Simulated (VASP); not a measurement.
Set up this calculation in VASP 6.6.1, as the native input.

```
Task                   : single point
Functional             : r2SCAN
Potentials or basis    : VASP PAW PBE potentials, release 64 (Sn_d, Te)
Cutoff                 : 550 eV
k mesh                 : 8 × 8 × 8
Occupations            : fermi-dirac, width 0.02 eV
Spin                   : no spin polarisation
Dipole correction      : no
Further INCAR settings : ALGO = Normal; EDIFF = 1e-06; NBANDS = 17
```

SnTe:

```
CELL_PARAMETERS angstrom
0.00000 3.01360 3.21107
3.01360 0.00000 3.21107
3.01360 3.01360 0.00000
ATOMIC_POSITIONS crystal
Sn 0.00000 0.00000 0.00000
Te 0.50000 0.50000 0.50000
```

This cell differs from its parent crystal: epitaxial xy strain -5.5%.

The input as run:

POSCAR

```
SnTe
1.0
    0.0000000000      3.0135979483      3.2110661155
    3.0135979483      0.0000000000      3.2110661155
    3.0135979483      3.0135979483      0.0000000000
Sn Te
1 1
Direct
    0.0000000000      0.0000000000      0.0000000000
    0.5000000000      0.5000000000      0.5000000000
```

INCAR.step1

```
PREC     = Accurate       # precision mode
ENCUT    = 550            # plane-wave cutoff, eV
ISMEAR   = -1             # smearing method
SIGMA    = 0.02           # smearing width, eV
LREAL    = F              # projectors in reciprocal space
LASPH    = T              # aspherical terms in the spheres
NELM     = 120            # most SCF steps
NBANDS   = 17             # bands
GGA      = PE             # functional
ALGO     = Normal         # electronic algorithm
EDIFF    = 1E-5           # SCF threshold, eV
LWAVE    = T              # write WAVECAR
LCHARG   = F              # write CHGCAR
GGA_COMPAT= F
```

INCAR.step2

```
PREC     = Accurate       # precision mode
ENCUT    = 550            # plane-wave cutoff, eV
EDIFF    = 1E-6           # SCF threshold, eV
ISMEAR   = -1             # smearing method
SIGMA    = 0.02           # smearing width, eV
LREAL    = F              # projectors in reciprocal space
LASPH    = T              # aspherical terms in the spheres
NELM     = 120            # most SCF steps
ALGO     = Normal         # electronic algorithm
ISIF     = 2              # what is computed and relaxed
LWAVE    = F              # write WAVECAR
LCHARG   = F              # write CHGCAR
METAGGA  = R2SCAN         # meta-GGA
LMIXTAU  = T            
NBANDS   = 17             # bands
ISTART   = 1            
GGA_COMPAT= F
```

KPOINTS

```
Automatic mesh
0
Gamma
  8 8 8
```

Potentials or basis: VASP PAW PBE potentials, release 64 (Sn_d, Te).

Command:

```sh
$ cat potpaw_PBE.64/Sn_d/POTCAR potpaw_PBE.64/Te/POTCAR > POTCAR
$ cp INCAR.step1 INCAR
$ mpirun -np 1 vasp_std > vasp.out
$ cp INCAR.step2 INCAR
$ mpirun -np 1 vasp_std > vasp.out
```

Results of the run:

| Item | Value |
| --- | --- |
| Pressure | 6.3 GPa |
| Band gap on the k mesh | 0.13 eV (least direct gap 0.45 eV) |

Caveat: the cell differs from its parent crystal (epitaxial xy strain -5.5%); the stress differs along the axes, from -0 to 10 GPa; semilocal functionals underestimate gaps, and a narrow one can read as zero; the PAW data sets were made with another functional, which shifts forces and pressure a little; spin-orbit coupling is left out, which moves the levels of the heavy elements.

It took 4.8 min on 1 thread of Intel Xeon 8481C, on a shared host, peak memory 0.25 GiB.
